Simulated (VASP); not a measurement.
## LiF: relaxation of volume and atoms at fixed shape with PBEsol

Crystal: LiF.

```
CELL_PARAMETERS angstrom
0.00000 2.01400 2.01400
2.01400 0.00000 2.01400
2.01400 2.01400 0.00000
ATOMIC_POSITIONS crystal
Li 0.00000 0.00000 0.00000
F 0.50000 0.50000 0.50000
```

```yaml
Program: VASP 6.6.1
Task: relaxation of volume and atoms at fixed shape
Functional: PBEsol
Potentials_or_basis: VASP PAW PBE potentials, release 64 (Li_sv, F)
Cutoff: 750 eV
k_mesh: 10 × 10 × 10
Occupations: fermi-dirac, width 0.01 eV
Spin: no spin polarisation
Dipole_correction: no
Further_INCAR_settings: ALGO = Normal; EDIFF = 1e-07; IBRION = 2; EDIFFG = -0.02; NSW = 80; ISIF = 8
```

| Property | Result |
| --- | --- |
| Relaxed volume | 8.01 Å³/atom |
| Relaxed cell | a = 2.829 Å, b = 2.829 Å, c = 2.829 Å, α = 60.00°, β = 60.00°, γ = 60.00° |
| Space group after relaxing (to 0.1 Å) | Fm-3m (No. 225) |
| Energy gained by relaxing | 0.8 meV/atom |
| Ionic steps | 3 |
| Pressure after relaxing | 0.0 GPa |
| Band gap on the k mesh | 9.08 eV |

The path:
```tsv
step	energy change (eV)	largest force (eV/Å)	pressure (GPa)	volume (Å³)
1	0.0000	0.0000	-1.49	16.34
2	-0.0012	0.0000	-0.69	16.16
3	-0.0015	0.0000	-0.02	16.02
```

Final structure:
```xyz
2
Lattice="0.0000 2.0007 2.0007 2.0007 0.0000 2.0007 2.0007 2.0007 0.0000" Properties=species:S:1:pos:R:3 pbc="T T T"
Li    0.0000    0.0000    0.0000
F     2.0007    2.0007    2.0007
```

Levels at points of the mesh, in eV from the valence-band top:
```csv
k point,band 2,band 3,band 4,band 5,band 6,band 7,band 8,band 9
"(0.00, 0.00, 0.00)",-19.92,0.00,0.00,0.00,9.08,24.09,24.09,24.09
"(0.50, 0.00, 0.00)",-19.46,-2.62,-0.24,-0.24,10.68,16.78,18.91,18.91
"(0.50, 0.50, 0.00)",-19.17,-3.15,-1.04,-1.04,14.82,16.29,17.55,20.32
```

Run time: 18 s on 1 thread of Intel Xeon 8259CL, on a shared host, peak memory 0.15 GiB.

Caveat: the PAW data sets were made with another functional, which shifts forces and pressure a little. A k mesh can miss the band edges.
